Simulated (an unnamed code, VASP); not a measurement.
**WSeS in VASP and in the unnamed code**

Contents of POSCAR:

```
WSeS
1.0
    3.2628297587      0.0000000000      0.0000000000
   -1.6314148794      2.8256934593      0.0000000000
    0.0000000000      0.0000000000     30.5333788144
W S Se
1 1 1
Direct
    0.0000000000      0.0000000000      0.2971836955
    0.3333333333      0.6666666667      0.3465573520
    0.6666666667      0.3333333333      0.2405371113
```

File INCAR.step1:

```
  ALGO = Normal
  DIPOL = 0.5 0.5 0.295
  EDIFF = 1E-5
  ENCUT = 400
  GGA = PE
  GGA_COMPAT = F
  IDIPOL = 3
  ISIF = 2
  ISMEAR = -1
  LASPH = T
  LDIPOL = T
  LREAL = F
  LWAVE = T
  NBANDS = 20
  NELM = 120
  NELMDL = -8
  PREC = Accurate
  SIGMA = 0.02
```

Contents of INCAR.step2:

```
  AEXX = 0.15
  ALGO = Normal
  DIPOL = 0.5 0.5 0.295
  EDIFF = 1E-6
  ENCUT = 400
  GGA = PE
  GGA_COMPAT = F
  IDIPOL = 3
  ISIF = 2
  ISMEAR = -1
  ISTART = 1
  LASPH = T
  LCHARG = T
  LDIPOL = T
  LELF = T
  LHFCALC = T
  LREAL = F
  LVACPOTAV = T
  LVHAR = T
  LWAVE = F
  NBANDS = 20
  NELM = 120
  PREC = Accurate
  PRECFOCK = Normal
  SIGMA = 0.02
```

The input KPOINTS:

```
k-points
0
Gamma
  6 6 1
```

Input for the unnamed code:

```yaml
crystal:
  lattice:
    - [3.2628297587, 0.0, 0.0]
    - [-1.6314148794, 2.8256934593, 0.0]
    - [0.0, 0.0, 30.5333788144]
  atoms:
    - { symbol: W, position: [0.0, 0.0, 0.2971836955] }
    - { symbol: S, position: [0.3333333333, 0.6666666667, 0.346557352] }
    - { symbol: Se, position: [0.6666666667, 0.3333333333, 0.2405371113] }
  periodic: [true, true, false]
kpoints:
  mp_grid: { grid: [6, 6, 1] }
hamiltonian:
  xc: { exchange: pbe, correlation: pbe, exx: { coeff: 0.15 } }
scf:
  occupations: { method: fermi_dirac, width: 0.02 }
  n_extra_bands: 4
output:
  forces: true
  stress: true
  eigenvalues: true
```

Alike in both runs: task single point; functional PBE-based global hybrid; k mesh 6 × 6 × 1; occupations fermi-dirac, width 0.02 eV; no spin polarisation.

|  | VASP | unnamed code |
| --- | --- | --- |
| version | VASP 6.6.1 | unnamed code |
| potentials or method | VASP PAW PBE potentials, release 64 (W_sv, S, Se) | plane waves |
| plane-wave cutoff (eV) | 400 | 420 |
| valence electrons in the cell | 26 | 36 |

|  | VASP | unnamed code | unnamed code less VASP |
| --- | --- | --- | --- |
| rms of the force components (eV/Å) | 0.080 | 0.091 | +0.0111 |

VASP's potentials were made for PBE, not for PBE-based global hybrid. Atom by atom the forces differ by 0.015 eV/Å (rms over components). With one functional, cell and mesh, what is left measures potentials, basis and numerics. VASP's potentials hold 26 valence electrons a cell and the unnamed code's 36, so a difference there can come from the potentials and not from the codes. The unnamed code's warnings: filled band counts differ across k points, stress exchange threshold loose, stress scf threshold loose.

The k mesh is coarse, so the values compare programs but aren't converged. Neither program's run includes spin-orbit coupling.

Time and hardware:

- unnamed code: 60 s of wall time on 4 threads of an Arm Neoverse V1, started by `dft run input.yaml --threads 4 --pin off --max-ram 4608MiB --backend cpu --events-out ev --progress --plain --runs-dir out`.

Each run was timed once on a host shared with other jobs, which can slow it. A time includes anything else that the run computed. The unnamed code was a development build.
